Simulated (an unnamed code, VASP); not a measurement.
# One calculation of PbS5, two programs

```xyz
6
Lattice="0.0000 5.4392 5.4392 5.4392 0.0000 5.4392 5.4392 5.4392 0.0000" Properties=species:S:1:pos:R:3 pbc="T T T"
Pb    5.4392    5.4392    5.4392
S     4.2067    4.2067    4.2067
S     6.6717    6.6717    4.2067
S     6.6717    4.2067    6.6717
S     4.2067    6.6717    6.6717
S     8.1588    8.1588    8.1588
```

Alike in both runs: task single point; functional PBE; k mesh 4 × 4 × 4; occupations gaussian, width 0.1 eV; no spin polarisation.

```csv
,VASP,unnamed code
version,VASP 6.6.1,unnamed code
potentials or method,"VASP PAW PBE potentials, release 64 (Pb_d, S)","scalar-relativistic, plane waves, PAW"
plane-wave cutoff (eV),520,420
valence electrons in the cell,44,44
```

|  | VASP | unnamed code | unnamed code less VASP |
| --- | --- | --- | --- |
| gap on the k mesh at the Fermi level (eV) | none | none | - |
| pressure (GPa) | 8.9 | 9.2 | +0.27 |
| rms of the force components (eV/Å) | 3.405 | 3.488 | +0.0835 |

Atom by atom the forces differ by 0.083 eV/Å (rms over components). A gap of «none» marks a metal or a gap that the smearing closes.

Neither program's run includes spin-orbit coupling.

Run times:

- unnamed code: 5.8 s of wall time on 1 thread of an AMD EPYC 7B13 (Zen 3), started by `dft run input.yaml --threads 1 --pin off --max-ram 2560MiB --backend cpu --events-out ev --progress --plain --runs-dir out`.

Each time is that of a single run on a host shared with other jobs, which can slow it. A run may also have computed things that aren't shown. The unnamed code was a development build.
